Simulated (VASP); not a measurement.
**Al15InN15 (a cell with a defect): single point with PBE**

System: Al15InN15 (a cell with a defect).

```
CELL_PARAMETERS angstrom
6.25951 0.00000 0.00000
-3.12976 5.42090 0.00000
0.00000 0.00000 10.03481
ATOMIC_POSITIONS crystal
Al 0.33329 0.16638 0.18790
Al 0.33701 0.16179 0.76341
Al 0.16176 0.33883 0.99773
Al 0.33868 0.67519 0.24421
Al 0.14513 0.78944 0.51258
Al 0.34172 0.66876 0.75585
Al 0.15829 0.82069 0.99848
Al 0.82433 0.16094 0.24407
Al 0.71057 0.35459 0.51275
Al 0.83095 0.15732 0.75606
Al 0.67940 0.34182 0.99893
Al 0.83126 0.66786 0.24765
Al 0.66568 0.83401 0.50543
Al 0.83135 0.66844 0.75463
Al 0.66716 0.83225 0.00164
In 0.17034 0.32943 0.49523
N 0.16475 0.33503 0.19540
N 0.33307 0.16707 0.95554
N 0.17293 0.32584 0.70490
N 0.34961 0.69969 0.43364
N 0.16213 0.82781 0.19056
N 0.33341 0.66891 0.94195
N 0.17094 0.83307 0.69283
N 0.79983 0.14989 0.43349
N 0.67144 0.33710 0.19053
N 0.83103 0.16673 0.94234
N 0.66595 0.32822 0.69307
N 0.83104 0.66803 0.44136
N 0.66837 0.83108 0.18915
N 0.83121 0.66856 0.93977
N 0.66876 0.83058 0.69120
```

* Program: VASP 6.6.1
* Task: single point
* Functional: PBE
* Potentials or basis: VASP PAW PBE potentials, release 64 (Al, In_d, N)
* Cutoff: 520 eV
* k mesh: 1 × 1 × 1, shifted
* Occupations: fermi-dirac, width 0.01 eV
* Spin: no spin polarisation

The largest force is 0.296 eV/Å.

Forces on the atoms (eV/Å):
```
Al   0.166 -0.145 -0.013
Al   0.166 -0.048  0.007
Al  -0.184  0.060 -0.020
Al   0.093 -0.052  0.004
Al  -0.009  0.043  0.043
Al   0.130 -0.064  0.016
Al  -0.080  0.076  0.053
Al   0.121 -0.069  0.011
Al  -0.051 -0.050  0.081
Al   0.033 -0.048  0.036
Al  -0.108  0.012 -0.031
Al   0.118 -0.047  0.009
Al  -0.078  0.040  0.017
Al   0.087 -0.101 -0.002
Al  -0.145  0.123  0.007
In  -0.030  0.001  0.011
N   -0.229  0.129  0.135
N    0.175 -0.113  0.014
N   -0.135  0.114 -0.080
N    0.029 -0.251 -0.081
N   -0.134  0.153 -0.055
N    0.179 -0.107  0.014
N   -0.161  0.102  0.076
N    0.242  0.116 -0.071
N   -0.184  0.074 -0.025
N    0.221 -0.130 -0.016
N   -0.136  0.091  0.046
N    0.029  0.012 -0.067
N   -0.160  0.089 -0.033
N    0.194 -0.098 -0.038
N   -0.157  0.088 -0.050
```

Levels at points of the mesh, in eV from the Fermi level:
| k point | band 63 | band 64 | band 65 | band 66 | band 67 | band 68 |
| --- | --- | --- | --- | --- | --- | --- |
| (0.25, 0.25, 0.25) | -0.56 | -0.50 | -0.35 | 0.82 | 3.70 | 4.33 |

It took 5.4 min on 1 thread of Intel(R) Xeon(R) Processor (Emerald Rapids) (shared host), peak memory 0.48 GiB.

Caveat: the k points lie up to 0.58 Å⁻¹ apart; the cell carries a net charge on a neutralising background, which shifts energy and pressure; the cell is charged against a uniform background, so pressure and absolute levels hang on convention; spin-orbit coupling is left out, which moves the levels of the heavy elements.
